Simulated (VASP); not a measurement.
Input of a VASP 6.6.1 run:

INCAR

```
ALGO     = Normal         # electronic algorithm
EDIFF    = 1E-6           # SCF threshold, eV
ENCUT    = 520            # plane-wave cutoff, eV
GGA      = PS             # functional
ISIF     = 2              # what is computed and relaxed
ISMEAR   = -1             # smearing method
LASPH    = T              # aspherical terms in the spheres
LCHARG   = F              # write CHGCAR
LREAL    = F              # projectors in reciprocal space
LWAVE    = F              # write WAVECAR
NBANDS   = 17             # bands
NELM     = 100            # most SCF steps
PREC     = Accurate       # precision mode
SIGMA    = 0.1            # smearing width, eV
```

KPOINTS

```
k-points
0
Gamma
  17 17 9
```

File POSCAR:

```
Ni
1.0
    2.4104435840      0.0000000000      0.0000000000
   -1.2052217920      2.0875053782      0.0000000000
    0.0000000000      0.0000000000      3.9632325658
Ni
2
Direct
    0.3333333333      0.6666666667      0.2500000000
    0.6666666667      0.3333333333      0.7500000000
```

Potentials or basis: VASP PAW PBE potentials, release 64 (Ni).

Run with:

```bash
$ cat potpaw_PBE.64/Ni/POTCAR > POTCAR
$ mpirun -np 1 vasp_std > vasp.out
```

Problem. Predict the pressure.

Solution. 10.2 GPa.

Problem. Estimate the band gap on the k mesh.

Solution. Zero (band 10 reaches 10.45 eV, above the bottom of band 11 at 9.90 eV).

Caveat: the PAW data sets were made with another functional, which shifts forces and pressure a little; the run has no spin polarisation. Spin polarisation is off, so any magnetic state and its effect on volume and gap are missing.

The PBEsol single point behind this (2 atoms in its input) needed 28 s (wall time) on one MPI rank of Intel Xeon Platinum 8488C (Sapphire Rapids). The host was shared with other jobs, which can slow a run.
